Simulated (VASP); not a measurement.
Na4H, 10 atoms in the cell. The cell holds a slab with vacuum, 10 atoms: a = 7.267 Å, b = 7.267 Å, c = 20.967 Å, α = 90.00°, β = 90.00°, γ = 109.47°. 

| Item | Value |
| --- | --- |
| Program | VASP 6.6.1 |
| Task | single point |
| Functional | PBE |
| Potentials or basis | VASP PAW PBE potentials, release 64 (Na_pv, H) |
| Cutoff | 520 eV |
| k mesh | 4 × 4 × 1 |
| Occupations | gaussian, width 0.1 eV |
| Spin | no spin polarisation |
| Dipole correction | yes |
| Further INCAR settings | ALGO = Normal; EDIFF = 1e-07; NBANDS = 40 |

Potentials or basis: VASP PAW PBE potentials, release 64 (Na_pv, H).

Command:

```console
$ cat potpaw_PBE.64/Na_pv/POTCAR potpaw_PBE.64/H/POTCAR > POTCAR
$ mpirun -np 1 vasp_std > vasp.out
```

Hardware: 1 thread of Intel(R) Xeon(R) 6975P-C (Granite Rapids), with other jobs on the host.

**Question.** How long does it take, and how much memory?

**Answer.** Wall time 7.9 min on 1 thread of Intel(R) Xeon(R) 6975P-C (Granite Rapids), with other jobs on the host, peak memory 1.1 GiB. Counts: scf iterations 24, k points 10.
